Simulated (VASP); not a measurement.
# Ge (P-3m1) in VASP: notebook

Runs on Ge. Level: PBEsol. Tasks: single point.

All numbers are computed with VASP 6.6.1; they aren't measurements. Logs are shortened: lines on timing, memory, paths and dates and some standing lists are left out, and cuts for length are marked.

## Step 1: The cell of the first run

It takes space group P-3m1 (No. 164, trigonal). Conventional cell: a = 3.997 Å, b = 3.997 Å, c = 6.596 Å, α = 90.00°, β = 90.00°, γ = 120.00°. Within 3.1 Å of Ge (site symmetry 3m) lie 4 Ge at 2.32 to 2.47 Å. Within 3.3 Å of Ge (site symmetry 3m) lie 4 Ge at 2.47 to 2.71 Å.

## Step 2: Single point, PBEsol (atoms displaced along a vibrational mode)

Input file INCAR:

```
PREC     = Accurate       # precision mode
ENCUT    = 520            # plane-wave cutoff, eV
EDIFF    = 1E-6           # SCF threshold, eV
ISMEAR   = 0              # smearing method
SIGMA    = 0.15           # smearing width, eV
LREAL    = F              # projectors in reciprocal space
LASPH    = T              # aspherical terms in the spheres
NELM     = 80             # most SCF steps
ALGO     = Normal         # electronic algorithm
ISIF     = 2              # what is computed and relaxed
LWAVE    = F              # write WAVECAR
LCHARG   = F              # write CHGCAR
GGA      = PS             # functional
NBANDS   = 36             # bands
```

Input file KPOINTS:

```
Automatic mesh
0
Gamma
  12 12 8
```

Input file POSCAR:

```
Ge
1.0
    3.9969678642      0.0000000000      0.0000000000
   -1.9984839321      3.4614757085      0.0000000000
    0.0000000000      0.0000000000      6.5963651330
Ge
4
Direct
    0.6666666667      0.3333333333      0.0174322637
    0.3333333333      0.6666666667      0.6083914493
    0.6666666667      0.3333333333      0.3916085507
    0.3333333333      0.6666666667      0.9825677363
```

Potentials or basis: VASP PAW PBE potentials, release 64 (Ge_d).

On the command line:

```
cat potpaw_PBE.64/Ge_d/POTCAR > POTCAR
mpirun -np 1 vasp_std > vasp.out
```

OUTCAR:

```text
PREC = Accurate
   ENCUT = 520
   EDIFF = 1E-6
   ISMEAR = 0
   LREAL = F
   LASPH = T
   NELM = 80
   ISIF = 2
   GGA = PS

 ion  position               nearest neighbor table
   1  0.667  0.333  0.017-   4 2.32   4 2.32   4 2.32   3 2.47
   2  0.333  0.667  0.608-   4 2.47   3 2.71   3 2.71   3 2.71
   3  0.667  0.333  0.392-   1 2.47   2 2.71   2 2.71   2 2.71
   4  0.333  0.667  0.983-   1 2.32   1 2.32   1 2.32   2 2.47

  LATTYP: Found a hexagonal cell.
 ALAT       =     3.9969678642
 C/A-ratio  =     1.6503422987

  Lattice vectors:

 A1 = (   3.9969678642,   0.0000000000,   0.0000000000)
 A2 = (  -1.9984839321,   3.4614757085,   0.0000000000)
 A3 = (   0.0000000000,   0.0000000000,   6.5963651330)

Analysis of symmetry for initial positions (statically):
=====================================================================
 Subroutine PRICEL returns:
 Original cell was already a primitive cell.

 Routine SETGRP: Setting up the symmetry group for a
 hexagonal supercell.

 Subroutine GETGRP returns: Found 12 space group operations
 (whereof 12 operations were pure point group operations)
 out of a pool of 24 trial point group operations.

The static configuration has the point symmetry D_3d.

Analysis of symmetry for dynamics (positions and initial velocities):
=====================================================================
 Subroutine PRICEL returns:
 Original cell was already a primitive cell.

 Routine SETGRP: Setting up the symmetry group for a
 hexagonal supercell.

 Subroutine GETGRP returns: Found 12 space group operations
 (whereof 12 operations were pure point group operations)
 out of a pool of 24 trial point group operations.

The dynamic configuration has the point symmetry D_3d.

 Subroutine INISYM returns: Found 12 space group operations
 (whereof 12 operations are pure point group operations),
 and found     1 'primitive' translations

----------------------------------------------------------------------------------------

                                     Primitive cell

  volume of cell :      91.2634

  direct lattice vectors                    reciprocal lattice vectors
     3.996967864  0.000000000  0.000000000     0.250189652  0.144447063  0.000000000
    -1.998483932  3.461475709  0.000000000     0.000000000  0.288894126  0.000000000
     0.000000000  0.000000000  6.596365133     0.000000000  0.000000000  0.151598643

  length of vectors
     3.996967864  3.996967864  6.596365133     0.288894126  0.288894126  0.151598643

  position of ions in fractional coordinates (direct lattice)
     0.666666667  0.333333333  0.017432264
     0.333333333  0.666666667  0.608391449
     0.666666667  0.333333333  0.391608551
     0.333333333  0.666666667  0.982567736

  ion indices of the primitive-cell ions
   primitive index   ion index
                 1           1
                 2           2
                 3           3
                 4           4

----------------------------------------------------------------------------------------

 KPOINTS: Automatic mesh

Automatic generation of k-mesh.
 Grid dimensions read from file:
 generate k-points for:   12   12    8

 Generating k-lattice:

  Cartesian coordinates                     Fractional coordinates (reciprocal lattice)
     0.020849138  0.012037255  0.000000000     0.083333333  0.000000000  0.000000000
     0.000000000  0.024074511  0.000000000     0.000000000  0.083333333  0.000000000
     0.000000000  0.000000000  0.018949830     0.000000000  0.000000000  0.125000000

  Length of vectors
     0.024074511  0.024074511  0.018949830

  Shift w.r.t. Gamma in fractional coordinates (k-lattice)
     0.000000000  0.000000000  0.000000000

 Subroutine IBZKPT returns following result:
 ===========================================

 Found    131 irreducible k-points:

 Following reciprocal coordinates:
            Coordinates               Weight
  0.000000  0.000000  0.000000      1.000000
  0.083333  0.000000  0.000000      6.000000
  0.166667 -0.000000  0.000000      6.000000
  0.250000  0.000000  0.000000      6.000000
  0.333333 -0.000000  0.000000      6.000000
  0.416667  0.000000  0.000000      6.000000
[... 16 lines left out ...]
  0.166667 -0.000000  0.125000      6.000000
  0.000000  0.166667  0.125000      6.000000
 [... further k-points ...]
   k-points           NKPTS =    131   k-points in BZ     NKDIM =    131   number of bands    NBANDS=     36
   number of dos      NEDOS =    301   number of ions     NIONS =      4
   total plane-waves  NPLWV =  45000
   dimension x,y,z NGX =    30 NGY =   30 NGZ =   50
   dimension x,y,z NGXF=    60 NGYF=   60 NGZF=  100
   ions per type =               4
   NGX,Y,Z   is equivalent  to a cutoff of  12.48, 12.48, 12.60 a.u.
   NGXF,Y,Z  is equivalent  to a cutoff of  24.96, 24.96, 25.20 a.u.
 SYSTEM =  unknown system
   PREC   = accura    normal or accurate (medium, high low for compatibility)
   ISTART =      0    job   : 0-new  1-cont  2-samecut
   ICHARG =      2    charge: 1-file 2-atom 10-const
   ISPIN  =      1    spin polarized calculation?
   LNONCOLLINEAR =      F non collinear calculations
   LSORBIT =      F    spin-orbit coupling
   LASPH  =      T    aspherical Exc in radial PAW
   ENCUT  =  520.0 eV  38.22 Ry    6.18 a.u.   7.43  7.43 12.26*2*pi/ulx,y,z
   NELM   =     80;   NELMIN=  2; NELMDL= -5     # of ELM steps
   EDIFF  = 0.1E-05   stopping-criterion for ELM
   LREAL  =      F    real-space projection
   EDIFFG = 0.1E-04   stopping-criterion for IOM
   NSW    =      0    number of steps for IOM
   IBRION =     -1    ionic relax: 0-MD 1-quasi-New 2-CG
   NFREE  =      0    steps in history (QN), initial steepest desc. (CG)
   ISIF   =      2    stress and relaxation
   ISYM   =      2    0-nonsym 1-usesym 2-fastsym
   POTIM  = 0.5000    time-step for ionic-motion
   TEBEG  =    0.0;   TEEND  =   0.0 temperature during run
   PSTRESS=    0.0 pullay stress
   NELECT =      56.0000    total number of electrons
   NUPDOWN=      -1.0000    fix difference up-down
   EMIN   =  10.00;   EMAX   =-10.00  energy-range for DOS
   EFERMI =   0.00;   METHOD = LEGACY
   ISMEAR =     0;   SIGMA  =   0.15  broadening in eV -4-tet -1-fermi 0-gaus
   EFERMI_NEDOS =   21; number of points for ismear=-14 and -15
   IALGO  =     38    algorithm
   IMIX   =      4    mixing-type and parameters
     AMIX     =   0.40;   BMIX     =  1.00
     AMIX_MAG =   1.60;   BMIX_MAG =  1.00
  volume/ion in A,a.u.               =      22.82       153.97
  Fermi-wavevector in a.u.,A,eV,Ry     =   1.391144  2.628880 26.331090  1.935281
  Thomas-Fermi vector in A             =   2.515011
   LORBIT       =      0    0 simple, 1 ext, 2 COOP (PROOUT), +10 PAW based schemes
   GGA     = PS    functional components
   LHFCALC =     F    Hartree Fock is set to
   AEXX    =    0.0000 exact exchange contribution
   IVDW    =     0    specifies the selected vdW correction
   LEPSILON=     F    determine dielectric tensor
   LRPA    =     F    only Hartree local field effects (RPA)
 non-spin polarized calculation
 Gauss-broadening in eV      SIGMA  =   0.15
  energy-cutoff  :      520.00
  volume of cell :       91.26
 maximum number of plane-waves:      2491
 NGX is ok and might be reduce to    30

 number of electron      56.0000046 magnetization

 Free energy of the ion-electron system (eV)
  ---------------------------------------------------
  ext. energy  EPLUGINS =         0.00000000
  ---------------------------------------------------
  free energy    TOTEN  =       -18.12626464 eV

  energy without entropy =      -18.10970626  energy(sigma->0) =      -18.11798545

 E-fermi :   4.9075     XC(G=0): -10.1644

 val. band max:        4.8996889686   @ k =   0.3333  -0.0000   0.0000
 cond. band min:       4.9129522079   @ k =   0.4167   0.0000   0.3750
 fundamental gap:      0.0132632393
 Fermi energy:         4.9074650805

 k-point     1 :       0.0000    0.0000    0.0000
  band No.  band energies     occupation
      1     -20.5951      2.00000
      2     -20.5520      2.00000
      3     -20.5520      2.00000
      4     -20.5065      2.00000
      5     -20.5065      2.00000
      6     -20.3341      2.00000
[... 28 lines left out ...]
     35       9.0820      0.00000
     36      10.1682      0.00000

 k-point     2 :       0.0833    0.0000    0.0000
  band No.  band energies     occupation
      1     -20.5964      2.00000
      2     -20.5662      2.00000
      3     -20.5639      2.00000
      4     -20.5027      2.00000
      5     -20.4999      2.00000
      6     -20.3353      2.00000
[... 28 lines left out ...]
     35       9.2301      0.00000
     36      10.4711      0.00000

 k-point     3 :       0.1667   -0.0000    0.0000
  band No.  band energies     occupation
      1     -20.6066      2.00000
      2     -20.5943      2.00000
      3     -20.5807      2.00000
      4     -20.5003      2.00000
      5     -20.4873      2.00000
      6     -20.3456      2.00000
[... 28 lines left out ...]
     35       9.6235      0.00000
     36      10.7047      0.00000

 k-point     4 :       0.2500    0.0000    0.0000
  band No.  band energies     occupation
      1     -20.6312      2.00000
      2     -20.6231      2.00000
      3     -20.5842      2.00000
      4     -20.5023      2.00000
      5     -20.4728      2.00000
      6     -20.3602      2.00000
[... 28 lines left out ...]
     35      10.4026      0.00000
     36      10.6614      0.00000

 k-point     5 :       0.3333   -0.0000    0.0000
  band No.  band energies     occupation
      1     -20.6550      2.00000
      2     -20.6466      2.00000
      3     -20.5833      2.00000
      4     -20.5060      2.00000
      5     -20.4576      2.00000
      6     -20.3756      2.00000
[... 655 lines left out ...]
 k-point    22 :       0.0000    0.0833    0.1250
  band No.  band energies     occupation
      1     -20.5964      2.00000
      2     -20.5661      2.00000
      3     -20.5639      2.00000
      4     -20.5027      2.00000
      5     -20.4999      2.00000
      6     -20.3353      2.00000
[... 28 lines left out ...]
     35       9.2282      0.00000
     36      10.7861      0.00000

 k-point    23 :       0.1667   -0.0000    0.1250
  band No.  band energies     occupation
      1     -20.6066      2.00000
      2     -20.5943      2.00000
      3     -20.5807      2.00000
      4     -20.5003      2.00000
      5     -20.4873      2.00000
      6     -20.3455      2.00000
[... 28 lines left out ...]
     35       9.6765      0.00000
     36      10.8779      0.00000

 k-point    24 :       0.0000    0.1667    0.1250
  band No.  band energies     occupation
      1     -20.6066      2.00000
      2     -20.5943      2.00000
      3     -20.5807      2.00000
      4     -20.5003      2.00000
      5     -20.4873      2.00000
      6     -20.3457      2.00000
[... 28 lines left out ...]
     35       9.9264      0.00000
     36      10.7452      0.00000

 [... further k-points ...]

------------------------ aborting loop because EDIFF is reached ----------------------------------------

  FORCE on cell =-STRESS in cart. coord.  units (eV):
  Direction    XX          YY          ZZ          XY          YZ          ZX
  --------------------------------------------------------------------------------------
  -------------------------------------------------------------------------------------
  Total        2.2879260      2.2879260     -0.9301440     -0.0000000      0.0000000      0.0000000
  in kB       40.1657540     40.1657540    -16.3291712     -0.0000000      0.0000000      0.0000000
  external PRESSURE =      21.3341123 kB  Pullay stress =       0.0000000 kB

 VOLUME and BASIS-vectors are now :
 -----------------------------------------------------------------------------
  energy-cutoff  :      520.00
  volume of cell :       91.26
      direct lattice vectors                 reciprocal lattice vectors
     3.996967864  0.000000000  0.000000000     0.250189652  0.144447063  0.000000000
    -1.998483932  3.461475709  0.000000000     0.000000000  0.288894126  0.000000000
     0.000000000  0.000000000  6.596365133     0.000000000  0.000000000  0.151598643

 POSITION                                       TOTAL-FORCE (eV/Angst)
 -----------------------------------------------------------------------------------
      1.99848      1.15383      0.11499        -0.000000      0.000000      1.022649
     -0.00000      2.30765      4.01317        -0.000000     -0.000000     -2.768946
      1.99848      1.15383      2.58319         0.000000      0.000000      2.768946
     -0.00000      2.30765      6.48138         0.000000     -0.000000     -1.022649
 -----------------------------------------------------------------------------------
    total drift:                               -0.000000      0.000000     -0.000000

  FREE ENERGIE OF THE ION-ELECTRON SYSTEM (eV)
  ---------------------------------------------------
  free  energy   TOTEN  =       -18.1262646355 eV

  energy  without entropy=      -18.1097062609  energy(sigma->0) =      -18.11798545
```

Run time: 6 min. Hardware: 1 thread of AMD EPYC 7R13 (Zen 3), shared host; peak memory 0.37 GiB.

What came out:

- Free energy: -18.1263 eV
- Pressure: 2.1 GPa
- Largest force: 2.769 eV/Å
- Band gap on the k mesh: zero (bands 28 and 29 overlap by 1.30 eV)

Forces on the atoms (eV/Å):
```
Ge   0.000  0.000  1.023
Ge   0.000  0.000 -2.769
Ge   0.000  0.000  2.769
Ge   0.000  0.000 -1.023
```

Stress tensor (GPa, compression positive):
```
 4.02  0.00  0.00
 0.00  4.02  0.00
 0.00  0.00 -1.63
```

Caveat: the cell differs from its parent crystal (atoms displaced along a vibrational mode); the stress differs along the axes, from -2 to 4 GPa; the PAW data sets were made with another functional, which shifts forces and pressure a little.

[end of part 1 of 2]
